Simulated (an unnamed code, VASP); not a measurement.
ZnO: VASP beside the unnamed code

The input INCAR:

```
SYSTEM = ZnO
PREC = Accurate ; ENCUT = 520
EDIFF = 1E-6 ; ISMEAR = 0
SIGMA = 0.05 ; LREAL = .False.
LASPH = .True. ; NELM = 60
ALGO = Normal ; ISIF = 2
LWAVE = .False. ; LCHARG = .False.
NBANDS = 26
```

File KPOINTS:

```
regular mesh
0
Gamma
  12 12 6
  0 0 0
```

POSCAR

```
ZnO
1.0
    3.2770068899      0.0000000000      0.0000000000
   -1.6385034449      2.8379712150      0.0000000000
    0.0000000000      0.0000000000      4.8745477487
Zn O
2 2
Direct
    0.3333333333      0.6666666667      0.0018514197
    0.6666666667      0.3333333333      0.5018514197
    0.3333333333      0.6666666667      0.3350338920
    0.6666666667      0.3333333333      0.8350338920
```

Input for the unnamed code:

```yaml
crystal:
  lattice:
    - [3.2770068899, 0.0, 0.0]
    - [-1.6385034449, 2.837971215, 0.0]
    - [0.0, 0.0, 4.8745477487]
  atoms:
    - { symbol: Zn, position: [0.3333333333, 0.6666666667, 0.0018514197] }
    - { symbol: Zn, position: [0.6666666667, 0.3333333333, 0.5018514197] }
    - { symbol: O, position: [0.3333333333, 0.6666666667, 0.335033892] }
    - { symbol: O, position: [0.6666666667, 0.3333333333, 0.835033892] }
basis:
  ecutwfc: 520.0
kpoints:
  mp_grid: { grid: [12, 12, 6] }
hamiltonian:
  xc: lda
  pseudopotentials: { kind: paw, paw: { folder: soft_1 } }
scf:
  occupations: { method: gaussian, width: 0.05 }
output:
  forces: true
  stress: true
  eigenvalues: true
```

Alike in both runs: task single point; functional LDA; k mesh 12 × 12 × 6; occupations gaussian, width 0.05 eV; no spin polarisation.

```csv
,VASP,unnamed code
version,VASP 6.6.1,unnamed code
potentials or method,"VASP PAW LDA potentials, release 64 (Zn, O), cutoff 520 eV","scalar-relativistic, plane waves, PAW"
valence electrons in the cell,36,36
```

```tsv
	VASP	unnamed code	unnamed code less VASP
gap on the k mesh at the Fermi level (eV)	0.91	0.88	-0.023
least direct gap on the mesh (eV)	0.95	0.93	-0.015
pressure (GPa)	20.8	19.0	-1.74
traceless stress, the component that is largest in VASP (GPa)	61.23	58.78	-2.448
rms of the force components (eV/Å)	4.100	3.934	-0.1666
```

LDA's correlation is that of Perdew and Zunger in VASP and of Perdew and Wang (1992) in the unnamed code. Atom by atom the forces differ by 0.167 eV/Å (rms over components).

Cost of the runs:

- unnamed code: 25 s of wall time on 1 thread of an Arm Neoverse N1, started by `dft run input.yaml --threads 1 --pin off --max-ram 2048MiB --backend cpu --events-out ev --progress --plain --runs-dir out`.

Each time is that of a single run on a shared host, so it is rough. A run may also have computed things that aren't shown. The unnamed code was a development build.
